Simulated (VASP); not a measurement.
Set up this calculation in VASP 6.6.1, as the native input.

```
Task                   : single point
Functional             : PBEsol
Potentials or basis    : VASP PAW PBE potentials, release 64 (Ga_d, Sb)
Cutoff                 : 500 eV
k mesh                 : 10 × 10 × 10
Occupations            : gaussian, width 0.1 eV
Spin                   : no spin polarisation
Dipole correction      : no
Further INCAR settings : ALGO = Normal; EDIFF = 1e-06; NBANDS = 16
```

The structure of GaSb lies in POSCAR:

```
GaSb
1.0
    0.0000000000      3.0251137357      3.0830234168
    3.0251137357      0.0000000000      3.0830234168
    3.0251137357      3.0251137357      0.0000000000
Ga Sb
1 1
Direct
    0.0000000000      0.0000000000      0.0000000000
    0.2500000000      0.2500000000      0.2500000000
```

This cell differs from its parent crystal: strained cell.

One way to write it, as run:

INCAR

```
ALGO = Normal ; EDIFF = 1E-6
ENCUT = 500 ; GGA = PS
GGA_COMPAT = False ; ISIF = 2
ISMEAR = 0 ; LASPH = True
LCHARG = False ; LREAL = False
LWAVE = False ; NBANDS = 16
NELM = 120 ; PREC = Accurate
SIGMA = 0.1
```

KPOINTS

```
k-points
0
Gamma
  10 10 10
```

Potentials or basis: VASP PAW PBE potentials, release 64 (Ga_d, Sb).

Command:

```bash
$ cat potpaw_PBE.64/Ga_d/POTCAR potpaw_PBE.64/Sb/POTCAR > POTCAR
$ mpirun -np 1 vasp_std > vasp.out
```

Results of the run:

```yaml
Pressure: 0.7 GPa
Band_gap_on_the_k_mesh: 0.05 eV
```

Caveat: the cell differs from its parent crystal (strained cell); semilocal functionals underestimate gaps, and a narrow one can read as zero; the PAW data sets were made with another functional, which shifts forces and pressure a little; spin-orbit coupling is left out, which moves the levels of the heavy elements.

It took 52 s on 1 thread of Intel Xeon 8481C, with other jobs on the host, peak memory 0.23 GiB.
